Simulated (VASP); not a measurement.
A run of VASP 6.6.1:

File INCAR:

```
PREC = Accurate ; ENCUT = 500
EDIFF = 1E-6 ; ISMEAR = 0
SIGMA = 0.2 ; LREAL = F
LASPH = T ; NELM = 200
ALGO = Normal ; ISIF = 2
LWAVE = F ; LCHARG = F
ISPIN = 2 ; MAGMOM = 4 0 0 0 0 0
LORBIT = 11 ; LMAXMIX = 4
GGA = PE ; NBANDS = 27
GGA_COMPAT = F
```

File KPOINTS:

```
regular mesh
0
Gamma
  5 5 5
```

The input POSCAR:

```
MnB5
1.0
    0.0000000000      3.4054950906      3.4054950906
    3.4054950906      0.0000000000      3.4054950906
    3.4054950906      3.4054950906      0.0000000000
Mn B
1 5
Direct
    0.2500000000      0.2500000000      0.2500000000
    0.4099720928      0.4099720928      0.4099720928
    0.4099720928      0.4099720928      0.7700837217
    0.4099720928      0.7700837217      0.4099720928
    0.7700837217      0.4099720928      0.4099720928
    0.7500000000      0.7500000000      0.7500000000
```

Potentials or basis: VASP PAW PBE potentials, release 64 (Mn_pv, B).

The run is started by

```sh
$ cat potpaw_PBE.64/Mn_pv/POTCAR potpaw_PBE.64/B/POTCAR > POTCAR
$ mpirun -np 1 vasp_std > vasp.out
```

Hardware: 1 thread of Intel Xeon 8481C (shared host).

**Question.** How long does it take, and how much memory?

**Answer.** Wall time 79 s on 1 thread of Intel Xeon 8481C, on a shared host, peak memory 0.23 GiB. Counts: scf iterations 19, k points 10.
